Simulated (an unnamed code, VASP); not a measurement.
**K in VASP and in the unnamed code**

File INCAR:

```
PREC     = Accurate       # precision mode
ENCUT    = 600            # plane-wave cutoff, eV
EDIFF    = 1E-6           # SCF threshold, eV
ISMEAR   = -1             # smearing method
SIGMA    = 0.08           # smearing width, eV
LREAL    = False          # projectors in reciprocal space
LASPH    = True           # aspherical terms in the spheres
NELM     = 80             # most SCF steps
ALGO     = Normal         # electronic algorithm
ISIF     = 3              # what is computed and relaxed
LWAVE    = False          # write WAVECAR
LCHARG   = False          # write CHGCAR
IBRION   = 2              # ionic algorithm
NSW      = 60             # ionic steps
EDIFFG   = -0.005         # ionic threshold
```

File KPOINTS:

```
Automatic mesh
0
Gamma
  12 12 12
```

POSCAR

```
K
1.0
    0.0000000000      3.1802824005      3.1802824005
    3.1802824005      0.0000000000      3.1802824005
    3.1802824005      3.1802824005      0.0000000000
K
1
Direct
    0.0000000000      0.0000000000      0.0000000000
```

Input for the unnamed code:

```yaml
crystal:
  lattice:
    - [0.0, 3.1802824005, 3.1802824005]
    - [3.1802824005, 0.0, 3.1802824005]
    - [3.1802824005, 3.1802824005, 0.0]
  atoms:
    - { symbol: K, position: [0.0, 0.0, 0.0] }
kpoints:
  mp_grid: { grid: [12, 12, 12] }
scf:
  occupations: { method: fermi_dirac, width: 0.08 }
hamiltonian:
  xc: lda
  pseudopotentials: { kind: paw }
output:
  forces: true
  stress: true
relax:
  f_tol: 0.005
  max_steps: 40
  cell: {}
```

Alike in both runs: task relaxation of cell and atoms; functional LDA; k mesh 12 × 12 × 12; occupations fermi-dirac, width 0.08 eV; no spin polarisation.

|  | VASP | unnamed code |
| --- | --- | --- |
| version | VASP 6.6.1 | unnamed code |
| potentials or method | VASP PAW LDA potentials, release 64 (K_sv) | PAW with the unnamed code's default frozen-core files, scalar-relativistic |
| plane-wave cutoff (eV) | 600 | 420 |
| valence electrons in the cell | 9 | 9 |

```tsv
	VASP	unnamed code	unnamed code less VASP
relaxed volume (Å³/atom)	64.33	64.33	0.000
relaxed length of the cell vector where the two differ most in proportion (Å)	4.498	4.498	0.0000
```

LDA's correlation is that of Perdew and Zunger in VASP and of Perdew and Wang (1992) in the unnamed code.

Noted on VASP's run: the relaxation stopped at its first step, so nothing moved.

Time and hardware:

- unnamed code: 4.4 s of wall time on 1 thread of an Arm Neoverse V1, started by `dft run input.yaml --threads 1 --pin off --max-ram 2048MiB --backend cpu --events-out ev --progress --plain --runs-dir out`.

Each run was timed once on a host shared with other jobs, which can slow it. The unnamed code's time covers its whole relaxation, of 2 steps. The unnamed code was a development build. These times show the scale of the cost.
